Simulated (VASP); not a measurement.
# AcC (P4_2/mmc) in VASP: notebook

Runs on AcC. Level: PBEsol. Tasks: single point.

Program: VASP 6.6.1. These are calculated values, not measurements. Logs are shortened: lines on timing, memory, paths and dates and some standing lists are left out, and cuts for length are marked.

## Step 1: The cell of the first run

Symmetry: P4_2/mmc, No. 131, tetragonal system. Conventional cell: a = 4.548 Å, b = 4.548 Å, c = 5.663 Å, α = 90.00°, β = 90.00°, γ = 90.00°. Ac (site symmetry mmm) has 4 C at 2.68 Å within 3.5 Å. Within 3.5 Å of C (site symmetry -4m2) lie 4 Ac at 2.68 Å and 2 C at 2.83 Å.

## Step 2: Single point, PBEsol

The input, INCAR:

```
SYSTEM = AcC
PREC     = Accurate       ! precision mode
ENCUT    = 520            ! plane-wave cutoff, eV
EDIFF    = 1E-7           ! SCF threshold, eV
ISMEAR   = 0              ! smearing method
SIGMA    = 0.05           ! smearing width, eV
LREAL    = .False.        ! projectors in reciprocal space
LASPH    = .True.         ! aspherical terms in the spheres
NELM     = 100            ! most SCF steps
ALGO     = Normal         ! electronic algorithm
ISIF     = 2              ! what is computed and relaxed
LWAVE    = .False.        ! write WAVECAR
LCHARG   = .False.        ! write CHGCAR
GGA      = PS             ! functional
NBANDS   = 23             ! bands
```

The input, KPOINTS:

```
Automatic mesh
0
Gamma
  4 4 4
  0 0 0
```

The input, POSCAR:

```
AcC
1.0
    4.5482219444      0.0000000000      0.0000000000
    0.0000000000      4.5482219444      0.0000000000
    0.0000000000      0.0000000000      5.6625469793
Ac C
2 2
Direct
    0.0000000000      0.5000000000      0.0000000000
    0.5000000000      0.0000000000      0.5000000000
    0.0000000000      0.0000000000      0.2500000000
    0.0000000000      0.0000000000      0.7500000000
```

Potentials or basis: VASP PAW PBE potentials, release 64 (Ac, C).

Run with:

```console
> cat potpaw_PBE.64/Ac/POTCAR potpaw_PBE.64/C/POTCAR > POTCAR
> mpirun -np 1 vasp_std > vasp.out
```

OUTCAR:

```text
SYSTEM = AcC
   PREC = Accurate
   ENCUT = 520
   EDIFF = 1E-7
   ISMEAR = 0
   LREAL = .False.
   LASPH = .True.
   NELM = 100
   ISIF = 2
   GGA = PS

 ion  position               nearest neighbor table
   1  0.000  0.500  0.000-   3 2.68   4 2.68   3 2.68   4 2.68
   2  0.500  0.000  0.500-   3 2.68   4 2.68   3 2.68   4 2.68
   3  0.000  0.000  0.250-   1 2.68   2 2.68   1 2.68   2 2.68
   4  0.000  0.000  0.750-   1 2.68   2 2.68   1 2.68   2 2.68

  LATTYP: Found a simple tetragonal cell.
 ALAT       =     4.5482219444
 C/A-ratio  =     1.2450023434

  Lattice vectors:

 A1 = (   4.5482219444,   0.0000000000,   0.0000000000)
 A2 = (   0.0000000000,   4.5482219444,   0.0000000000)
 A3 = (   0.0000000000,   0.0000000000,   5.6625469793)

Analysis of symmetry for initial positions (statically):
=====================================================================
 Subroutine PRICEL returns:
 Original cell was already a primitive cell.

 Routine SETGRP: Setting up the symmetry group for a
 simple tetragonal supercell.

 Subroutine GETGRP returns: Found 16 space group operations
 (whereof  8 operations were pure point group operations)
 out of a pool of 16 trial point group operations.

The static configuration has the point symmetry D_2h.
 The point group associated with its full space group is D_4h.

Analysis of symmetry for dynamics (positions and initial velocities):
=====================================================================
 Subroutine PRICEL returns:
 Original cell was already a primitive cell.

 Routine SETGRP: Setting up the symmetry group for a
 simple tetragonal supercell.

 Subroutine GETGRP returns: Found 16 space group operations
 (whereof  8 operations were pure point group operations)
 out of a pool of 16 trial point group operations.

The dynamic configuration has the point symmetry D_2h.
 The point group associated with its full space group is D_4h.

 Subroutine INISYM returns: Found 16 space group operations
 (whereof  8 operations are pure point group operations),
 and found     1 'primitive' translations

----------------------------------------------------------------------------------------

                                     Primitive cell

  volume of cell :     117.1373

  direct lattice vectors                    reciprocal lattice vectors
     4.548221944  0.000000000  0.000000000     0.219866139  0.000000000  0.000000000
     0.000000000  4.548221944  0.000000000     0.000000000  0.219866139  0.000000000
     0.000000000  0.000000000  5.662546979     0.000000000  0.000000000  0.176598976

  length of vectors
     4.548221944  4.548221944  5.662546979     0.219866139  0.219866139  0.176598976

  position of ions in fractional coordinates (direct lattice)
     0.000000000  0.500000000  0.000000000
     0.500000000  0.000000000  0.500000000
     0.000000000  0.000000000  0.250000000
     0.000000000  0.000000000  0.750000000

  ion indices of the primitive-cell ions
   primitive index   ion index
                 1           1
                 2           2
                 3           3
                 4           4

----------------------------------------------------------------------------------------

 KPOINTS: Automatic mesh

Automatic generation of k-mesh.
 Grid dimensions read from file:
 generate k-points for:    4    4    4

 Generating k-lattice:

  Cartesian coordinates                     Fractional coordinates (reciprocal lattice)
     0.054966535  0.000000000  0.000000000     0.250000000  0.000000000  0.000000000
     0.000000000  0.054966535  0.000000000     0.000000000  0.250000000  0.000000000
     0.000000000  0.000000000  0.044149744     0.000000000  0.000000000  0.250000000

  Length of vectors
     0.054966535  0.054966535  0.044149744

  Shift w.r.t. Gamma in fractional coordinates (k-lattice)
     0.000000000  0.000000000  0.000000000

 Subroutine IBZKPT returns following result:
 ===========================================

 Found     18 irreducible k-points:

 Following reciprocal coordinates:
            Coordinates               Weight
  0.000000  0.000000  0.000000      1.000000
  0.250000  0.000000  0.000000      4.000000
  0.500000  0.000000  0.000000      2.000000
  0.250000  0.250000  0.000000      4.000000
  0.500000  0.250000  0.000000      4.000000
  0.500000  0.500000  0.000000      1.000000
[... 10 lines left out ...]
  0.500000  0.250000  0.500000      4.000000
  0.500000  0.500000  0.500000      1.000000
   k-points           NKPTS =     18   k-points in BZ     NKDIM =     18   number of bands    NBANDS=     23
   number of dos      NEDOS =    301   number of ions     NIONS =      4
   total plane-waves  NPLWV =  54432
   dimension x,y,z NGX =    36 NGY =   36 NGZ =   42
   dimension x,y,z NGXF=    72 NGYF=   72 NGZF=   84
   ions per type =               2   2
   NGX,Y,Z   is equivalent  to a cutoff of  13.16, 13.16, 12.33 a.u.
   NGXF,Y,Z  is equivalent  to a cutoff of  26.32, 26.32, 24.66 a.u.
 SYSTEM =  AcC
   PREC   = accura    normal or accurate (medium, high low for compatibility)
   ISTART =      0    job   : 0-new  1-cont  2-samecut
   ICHARG =      2    charge: 1-file 2-atom 10-const
   ISPIN  =      1    spin polarized calculation?
   LNONCOLLINEAR =      F non collinear calculations
   LSORBIT =      F    spin-orbit coupling
   LASPH  =      T    aspherical Exc in radial PAW
   ENCUT  =  520.0 eV  38.22 Ry    6.18 a.u.   8.46  8.46 10.53*2*pi/ulx,y,z
   NELM   =    100;   NELMIN=  2; NELMDL= -5     # of ELM steps
   EDIFF  = 0.1E-06   stopping-criterion for ELM
   LREAL  =      F    real-space projection
   EDIFFG = 0.1E-05   stopping-criterion for IOM
   NSW    =      0    number of steps for IOM
   IBRION =     -1    ionic relax: 0-MD 1-quasi-New 2-CG
   NFREE  =      0    steps in history (QN), initial steepest desc. (CG)
   ISIF   =      2    stress and relaxation
   ISYM   =      2    0-nonsym 1-usesym 2-fastsym
   POTIM  = 0.5000    time-step for ionic-motion
   TEBEG  =    0.0;   TEEND  =   0.0 temperature during run
   PSTRESS=    0.0 pullay stress
   NELECT =      30.0000    total number of electrons
   NUPDOWN=      -1.0000    fix difference up-down
   EMIN   =  10.00;   EMAX   =-10.00  energy-range for DOS
[... 5 lines left out ...]
     AMIX     =   0.40;   BMIX     =  1.00
     AMIX_MAG =   1.60;   BMIX_MAG =  1.00
  volume/ion in A,a.u.               =      29.28       197.62
  Fermi-wavevector in a.u.,A,eV,Ry     =   1.039641  1.964637 14.705913  1.080854
  Thomas-Fermi vector in A             =   2.174181
   LORBIT       =      0    0 simple, 1 ext, 2 COOP (PROOUT), +10 PAW based schemes
   GGA     = PS    functional components
   LHFCALC =     F    Hartree Fock is set to
   AEXX    =    0.0000 exact exchange contribution
   IVDW    =     0    specifies the selected vdW correction
   LEPSILON=     F    determine dielectric tensor
   LRPA    =     F    only Hartree local field effects (RPA)
 non-spin polarized calculation
 Gauss-broadening in eV      SIGMA  =   0.05
  energy-cutoff  :      520.00
  volume of cell :      117.14
 maximum number of plane-waves:      3171
 NGX is ok and might be reduce to    36
   NGX = 17   NGY = 17   NGZ = 21

 number of electron      30.0000005 magnetization

 Free energy of the ion-electron system (eV)
  ---------------------------------------------------
  ext. energy  EPLUGINS =         0.00000000
  ---------------------------------------------------
  free energy    TOTEN  =       -23.96056405 eV

  energy without entropy =      -23.95783575  energy(sigma->0) =      -23.95919990

 E-fermi :   4.3593     XC(G=0):  -9.2442

 val. band max:        4.3388272254   @ k =   0.5000   0.2500   0.5000
 cond. band min:       4.3641531816   @ k =   0.5000   0.5000   0.0000
 fundamental gap:      0.0253259562
 Fermi energy:         4.3593189861

 k-point     1 :       0.0000    0.0000    0.0000
  band No.  band energies     occupation
      1     -30.1163      2.00000
      2     -30.0591      2.00000
      3     -10.4951      2.00000
      4     -10.1159      2.00000
      5     -10.1159      2.00000
      6      -9.7006      2.00000
[... 15 lines left out ...]
     22       9.0372      0.00000
     23       9.0430      0.00000

 k-point     2 :       0.2500    0.0000    0.0000
  band No.  band energies     occupation
      1     -30.1045      2.00000
      2     -30.0640      2.00000
      3     -10.3494      2.00000
      4     -10.2875      2.00000
      5     -10.0537      2.00000
      6     -10.0238      2.00000
[... 15 lines left out ...]
     22       7.9883      0.00000
     23       9.2620      0.00000

 k-point     3 :       0.5000    0.0000    0.0000
  band No.  band energies     occupation
      1     -30.0821      2.00000
      2     -30.0795      2.00000
      3     -10.5067      2.00000
      4     -10.2264      2.00000
      5     -10.0631      2.00000
      6      -9.9581      2.00000
[... 15 lines left out ...]
     22       7.4222      0.00000
     23       9.2687      0.00000

 k-point     4 :       0.2500    0.2500    0.0000
  band No.  band energies     occupation
      1     -30.0951      2.00000
      2     -30.0664      2.00000
      3     -10.5065      2.00000
      4     -10.2274      2.00000
      5     -10.1921      2.00000
      6     -10.0219      2.00000
[... 15 lines left out ...]
     22       8.7589      0.00000
     23       9.4394      0.00000

 k-point     5 :       0.5000    0.2500    0.0000
  band No.  band energies     occupation
      1     -30.0779      2.00000
      2     -30.0766      2.00000
      3     -10.7422      2.00000
      4     -10.3204      2.00000
      5      -9.9932      2.00000
      6      -9.9542      2.00000
[... 278 lines left out ...]
 k-point    16 :       0.2500    0.2500    0.5000
  band No.  band energies     occupation
      1     -30.0806      2.00000
      2     -30.0806      2.00000
      3     -10.4172      2.00000
      4     -10.4172      2.00000
      5     -10.1093      2.00000
      6     -10.1093      2.00000
[... 15 lines left out ...]
     22       8.7424      0.00000
     23       9.3526      0.00000

 k-point    17 :       0.5000    0.2500    0.5000
  band No.  band energies     occupation
      1     -30.0777      2.00000
      2     -30.0764      2.00000
      3     -10.6626      2.00000
      4     -10.3367      2.00000
      5     -10.1683      2.00000
      6     -10.0743      2.00000
[... 15 lines left out ...]
     22       8.6655      0.00000
     23       8.9399      0.00000

 k-point    18 :       0.5000    0.5000    0.5000
  band No.  band energies     occupation
      1     -30.0736      2.00000
      2     -30.0736      2.00000
      3     -10.4636      2.00000
      4     -10.4636      2.00000
      5     -10.1877      2.00000
      6     -10.1877      2.00000
[... 15 lines left out ...]
     22       8.4013      0.00000
     23       9.3769      0.00000

------------------------ aborting loop because EDIFF is reached ----------------------------------------

  FORCE on cell =-STRESS in cart. coord.  units (eV):
  Direction    XX          YY          ZZ          XY          YZ          ZX
  --------------------------------------------------------------------------------------
  -------------------------------------------------------------------------------------
  Total       -3.6868588     -3.6868588     -2.2832030      0.0000000      0.0000000      0.0000000
  in kB      -50.4280257    -50.4280257    -31.2291378      0.0000000      0.0000000      0.0000000
  external PRESSURE =     -44.0283964 kB  Pullay stress =       0.0000000 kB

 VOLUME and BASIS-vectors are now :
 -----------------------------------------------------------------------------
  energy-cutoff  :      520.00
  volume of cell :      117.14
      direct lattice vectors                 reciprocal lattice vectors
     4.548221944  0.000000000  0.000000000     0.219866139  0.000000000  0.000000000
     0.000000000  4.548221944  0.000000000     0.000000000  0.219866139  0.000000000
     0.000000000  0.000000000  5.662546979     0.000000000  0.000000000  0.176598976

 POSITION                                       TOTAL-FORCE (eV/Angst)
 -----------------------------------------------------------------------------------
      0.00000      2.27411      0.00000         0.000000      0.000000     -0.000000
      2.27411      0.00000      2.83127         0.000000      0.000000     -0.000000
      0.00000      0.00000      1.41564        -0.000000      0.000000      0.000000
      0.00000      0.00000      4.24691         0.000000      0.000000     -0.000000
 -----------------------------------------------------------------------------------
    total drift:                                0.000000      0.000000      0.000000

  FREE ENERGIE OF THE ION-ELECTRON SYSTEM (eV)
  ---------------------------------------------------
  free  energy   TOTEN  =       -23.9605640507 eV

  energy  without entropy=      -23.9578357507  energy(sigma->0) =      -23.95919990
```

It took 33 s on 1 thread of Intel Xeon 6975P-C (Granite Rapids), shared host; peak memory 0.25 GiB.

What came out:

```yaml
Free_energy: -23.9606 eV
Pressure: -4.4 GPa
Band_gap_on_the_k_mesh: zero (bands 15 and 16 overlap by 0.79 eV)
```

Levels at points of the mesh, in eV from the Fermi level:
```
           k point  band 13  band 14  band 15  band 16  band 17  band 18
(0.00, 0.00, 0.00)    -1.69    -1.69     0.11     0.11     0.62     2.02
(0.50, 0.00, 0.00)    -1.48    -0.59    -0.09    -0.09     1.74     1.88
(0.50, 0.50, 0.00)    -0.98     0.00     0.39     0.39     1.83     2.20
(0.00, 0.00, 0.50)    -1.07    -1.07    -0.40    -0.40     0.38     0.38
(0.50, 0.00, 0.50)    -1.11    -0.39    -0.06     0.14     0.68     1.47
(0.50, 0.50, 0.50)    -1.29    -1.29     0.10     0.10     0.93     0.93
```

Caveat: the cell stands under tension; the PAW data sets were made with another functional, which shifts forces and pressure a little; spin-orbit coupling is left out, which moves the levels of the heavy elements.

(Part 1 of 2 ends here.)

The gap in the log of VASP goes by the Fermi energy; the results here count the filled bands.